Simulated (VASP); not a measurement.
A run of VASP 6.6.1:

Contents of INCAR:

```
ALGO = Normal
DIPOL = 0.5 0.5 0.500
EDIFF = 1E-6
ENCUT = 410
GGA = PE
GGA_COMPAT = F
IDIPOL = 3
ISIF = 2
ISMEAR = 0
IVDW = 12
LASPH = T
LCHARG = F
LDIPOL = T
LREAL = F
LWAVE = F
NBANDS = 20
NELM = 120
NELMDL = -8
PREC = Accurate
SIGMA = 0.1
```

File KPOINTS:

```
k-points
0
Gamma
  15 15 1
```

POSCAR

```
GeSe2
1.0
    3.4330000000      0.0000000000      0.0000000000
   -1.7165000000      2.9730652112      0.0000000000
    0.0000000000      0.0000000000     32.0000000000
Ge Se
1 2
Direct
    0.0000000000      0.0000000000      0.5000000000
    0.3333333333      0.6666666667      0.5503593750
    0.3333333333      0.6666666667      0.4496406250
```

Potentials or basis: VASP PAW PBE potentials, release 64 (Ge_d, Se).

Launch:

```sh
$ cat potpaw_PBE.64/Ge_d/POTCAR potpaw_PBE.64/Se/POTCAR > POTCAR
$ mpirun -np 1 vasp_std > vasp.out
```

Hardware: 1 thread of Intel Xeon 8481C, with other jobs on the host.

**Question.** How long does it take, and how much memory?

**Answer.** Wall time 2.8 min on 1 thread of Intel Xeon 8481C, with other jobs on the host, peak memory 0.41 GiB. Counts: scf iterations 23, k points 27.
